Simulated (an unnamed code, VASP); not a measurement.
# ZnCd3Se3S in VASP and in the unnamed code

INCAR

```
ALGO = Normal
EDIFF = 1E-6
EDIFFG = -0.001
ENCUT = 600
GGA = PE
IBRION = 2
ISIF = 3
ISMEAR = 0
LASPH = True
LCHARG = False
LREAL = False
LWAVE = False
NELM = 80
NSW = 80
PREC = Accurate
SIGMA = 0.01
```

Contents of KPOINTS:

```
k-points
0
Gamma
  6 6 6
```

The input POSCAR:

```
ZnCd3Se3S
1.0
    4.2556492696      2.4570002514      3.4586335721
   -4.2556492696      2.4570002514      3.4586335721
    0.0000000000     -4.9140005027      3.4586335721
Zn Cd Se S
1 3 3 1
Direct
    0.9919249944      0.9919249944      0.9919249944
    0.5064592031      0.9960357053      0.5064592031
    0.9960357053      0.5064592031      0.5064592031
    0.5064592031      0.5064592031      0.9960357053
    0.2374936694      0.7624224457      0.2374936694
    0.7624224457      0.2374936694      0.2374936694
    0.2374936694      0.2374936694      0.7624224457
    0.7617311096      0.7617311096      0.7617311096
```

Input for the unnamed code:

```yaml
crystal:
  lattice:
    - [4.2556492696, 2.4570002514, 3.4586335721]
    - [-4.2556492696, 2.4570002514, 3.4586335721]
    - [0.0, -4.9140005027, 3.4586335721]
  atoms:
    - { symbol: Zn, position: [0.9919249944, 0.9919249944, 0.9919249944] }
    - { symbol: Cd, position: [0.5064592031, 0.9960357053, 0.5064592031] }
    - { symbol: Cd, position: [0.9960357053, 0.5064592031, 0.5064592031] }
    - { symbol: Cd, position: [0.5064592031, 0.5064592031, 0.9960357053] }
    - { symbol: Se, position: [0.2374936694, 0.7624224457, 0.2374936694] }
    - { symbol: Se, position: [0.7624224457, 0.2374936694, 0.2374936694] }
    - { symbol: Se, position: [0.2374936694, 0.2374936694, 0.7624224457] }
    - { symbol: S, position: [0.7617311096, 0.7617311096, 0.7617311096] }
basis:
  ecutwfc: 420
kpoints:
  mp_grid: { grid: [6, 6, 6] }
hamiltonian:
  xc: pbe
scf:
  occupations: { method: fixed }
output:
  forces: true
  stress: true
  eigenvalues: true
  write_density: true
  write_potential: true
  elf: true
  volumetric_format: npy
relax:
  adjacent_minimum: "off"
  f_tol: 0.001
  max_steps: 60
  cell: { stress_tol: 0.01 }
```

Alike in both runs: task relaxation of cell and atoms; functional PBE; k mesh 6 × 6 × 6; no spin polarisation.

|  | VASP | unnamed code |
| --- | --- | --- |
| version | VASP 6.6.1 | unnamed code |
| potentials or method | VASP PAW PBE potentials, release 64 (Zn, Cd, Se, S) | scalar-relativistic, plane waves, PAW |
| plane-wave cutoff (eV) | 600 | 420 |
| occupations | gaussian, width 0.01 eV | fixed |
| valence electrons in the cell | 72 | 126 |

|  | VASP | unnamed code | unnamed code less VASP |
| --- | --- | --- | --- |
| gap on the k mesh at the Fermi level, each at its own relaxed structure (eV) | 0.69 | 0.70 | +0.011 |
| relaxed volume (Å³/atom) | 27.24 | 27.12 | -0.116 |
| relaxed length of the cell vector where the two differ most in proportion (Å) | 6.018 | 6.009 | -0.0085 |

VASP's potentials hold 72 valence electrons a cell and the unnamed code's 126, so a difference there can come from the potentials and not from the codes.

Cost of the runs:

|  | VASP | unnamed code |
| --- | --- | --- |
| wall time | not given | 66 s |
| run on | 1 core | 3 threads |
| processor | AMD EPYC 9755 | Intel Xeon Platinum 8259CL (Skylake/Cascade Lake) |
| launch command | `mpirun -np 1 vasp_std > vasp.out` | `dft run input.yaml --threads 3 --pin off --max-ram 7680MiB --backend cpu --events-out ev --progress --plain --runs-dir out` |

Each run was timed once on a shared host, so it is rough. The unnamed code's time covers its whole relaxation, of 4 steps. The unnamed code was a development build. These times show the scale of the cost.
